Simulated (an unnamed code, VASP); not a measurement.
# TaGe3W2 in VASP and in the unnamed code

```
Ta Ge W
1.0
     3.71422    0.00000    0.00000
     0.00000    3.71422    0.00000
     0.00000    0.00000    7.56385
Ta Ge W
1 3 2
Direct
  0.50000 0.50000 0.00000
  0.00000 0.00000 0.00000
  0.50000 0.00000 0.62271
  0.00000 0.50000 0.37729
  0.50000 0.00000 0.26446
  0.00000 0.50000 0.73554
```

Change from the starting cell: species swapped into the Mn3CoAs2 type (P-4m2, No. 115).

Alike in both runs: task relaxation of cell and atoms; functional PBE; k mesh 6 × 6 × 2; occupations gaussian, width 0.1 eV; no spin polarisation.

```csv
,VASP,unnamed code
version,VASP 6.6.1,unnamed code
potentials or method,"VASP PAW PBE potentials, release 64 (Ta_pv, Ge_d, W_sv)","scalar-relativistic, plane waves, PAW"
plane-wave cutoff (eV),600,420
valence electrons in the cell,81,83
```

VASP gave:

- gap on the k mesh at the Fermi level, each at its own relaxed structure (eV): none
- relaxed volume (Å³/atom): 17.38
- relaxed length of the cell vector where the two differ most in proportion (Å): 7.606

Q: Which values does the unnamed code return?

A: gap on the k mesh at the Fermi level, each at its own relaxed structure (eV): none; relaxed volume (Å³/atom): 17.36; relaxed length of the cell vector where the two differ most in proportion (Å): 7.602.

A gap of «none» marks a metal or a gap that the smearing closes. VASP's potentials hold 81 valence electrons a cell and the unnamed code's 83, so a difference there can come from the potentials and not from the codes.

The k mesh is coarse, so the values compare programs but aren't converged. Spin-orbit coupling is off throughout.

Cost of the runs:

|  | VASP | unnamed code |
| --- | --- | --- |
| wall time | not given | 38 s |
| run on | 1 core | 1 thread |
| processor | Intel Xeon Platinum 8488C (Sapphire Rapids) | Arm Neoverse V2 |
| launch command | `mpirun -np 1 vasp_std > vasp.out` | `dft run input.yaml --threads 1 --pin off --max-ram 2560MiB --backend cpu --events-out ev --progress --plain --runs-dir out` |

Each time is that of a single run on a shared host, so it is rough. The unnamed code's time covers its whole relaxation, of 4 steps. The unnamed code was a development build. These times show the scale of the cost.
